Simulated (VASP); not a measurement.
Input of a VASP 6.6.1 run:

The input INCAR:

```
PREC = Accurate ; ENCUT = 510
EDIFF = 1E-6 ; ISMEAR = -1
SIGMA = 0.05 ; LREAL = False
LASPH = True ; NELM = 200
ALGO = Normal ; ISIF = 2
LWAVE = False ; LCHARG = False
ISPIN = 2 ; MAGMOM = 2 2 2 2 2
LORBIT = 11 ; LMAXMIX = 4
LDIPOL = True ; IDIPOL = 3
DIPOL = 0.5 0.5 0.500 ; GGA = PE
NBANDS = 54 ; GGA_COMPAT = False
NELMDL = -8
```

KPOINTS

```
regular mesh
0
Gamma
  12 12 1
```

The input POSCAR:

```
Co
1.0
    2.4705617809      0.0000000000      0.0000000000
   -1.2352808904      2.1395692639      0.0000000000
    0.0000000000      0.0000000000     23.0882338000
Co
5
Direct
    0.0000000000      0.0000000000      0.3248407854
    0.3333333300      0.6666666600      0.4124203927
    0.0000000000      0.0000000000      0.5000000000
    0.6666666700      0.3333333400      0.5875796073
    0.0000000000      0.0000000000      0.6751592146
```

Potentials or basis: VASP PAW PBE potentials, release 64 (Co_sv).

The run is started by

```bash
$ cat potpaw_PBE.64/Co_sv/POTCAR > POTCAR
$ mpirun -np 1 vasp_std > vasp.out
```

Problem. Estimate the site moments.

Solution. Co +1.78, +1.74, +1.69 (each value once) μB.

Problem. Predict the net moment.

Solution. 8.43 μB per cell.

Forces on the atoms (eV/Å):
```
Co   0.000  0.000  0.283
Co   0.000  0.000 -0.422
Co   0.000  0.000  0.000
Co   0.000  0.000  0.422
Co   0.000  0.000 -0.283
```

The PBE single point behind this (5 atoms in its input) needed 5.8 min on one MPI rank of AMD EPYC 9R45 (Zen 5). The host was shared with other jobs.
